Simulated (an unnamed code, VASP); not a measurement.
**One calculation of MgF2, two programs**

Contents of INCAR:

```
  PREC = Accurate
  ENCUT = 840
  EDIFF = 1E-6
  ISMEAR = 0
  SIGMA = 0.02
  LREAL = False
  LASPH = True
  NELM = 120
  ALGO = Normal
  ISIF = 2
  LWAVE = False
  LCHARG = False
  GGA = PE
  NBANDS = 33
  GGA_COMPAT = False
```

Contents of KPOINTS:

```
Automatic mesh
0
Gamma
  4 4 6
```

Contents of POSCAR:

```
MgF2
1.0
    4.6250000000      0.0000000000      0.0000000000
    0.0000000000      4.6250000000      0.0000000000
    0.0000000000      0.0000000000      3.0214800000
Mg F
2 4
Direct
    0.0000000000      0.0000000000      0.0000000000
    0.5000000000      0.5000000000      0.5000000000
    0.3030000000      0.3030000000      0.0000000000
    0.1970000000      0.8030000000      0.5000000000
    0.6970000000      0.6970000000      0.0000000000
    0.8030000000      0.1970000000      0.5000000000
```

Input for the unnamed code:

```yaml
crystal:
  lattice:
    - [4.625, 0.0, 0.0]
    - [0.0, 4.625, 0.0]
    - [0.0, 0.0, 3.02148]
  atoms:
    - { symbol: Mg, position: [0.0, 0.0, 0.0] }
    - { symbol: Mg, position: [0.5, 0.5, 0.5] }
    - { symbol: F, position: [0.303, 0.303, 0.0] }
    - { symbol: F, position: [0.197, 0.803, 0.5] }
    - { symbol: F, position: [0.697, 0.697, 0.0] }
    - { symbol: F, position: [0.803, 0.197, 0.5] }
basis:
  ecutwfc: 520.0
kpoints:
  mp_grid:
    grid: [4, 4, 6]
hamiltonian:
  xc: pbe
scf:
  occupations:
    method: gaussian
    width: 0.02
output:
  stress: true
```

Alike in both runs: task single point; functional PBE; k mesh 4 × 4 × 6; occupations gaussian, width 0.02 eV; no spin polarisation.

|  | VASP | unnamed code |
| --- | --- | --- |
| version | VASP 6.6.1 | unnamed code |
| potentials or method | VASP PAW PBE potentials, release 64 (Mg_sv, F), cutoff 840 eV | plane waves, PAW |
| valence electrons in the cell | 48 | 48 |

|  | VASP | unnamed code | unnamed code less VASP |
| --- | --- | --- | --- |
| pressure (GPa) | 5.8 | 5.8 | -0.02 |
| traceless stress, the component that is largest in VASP (GPa) | 1.35 | 1.22 | -0.138 |
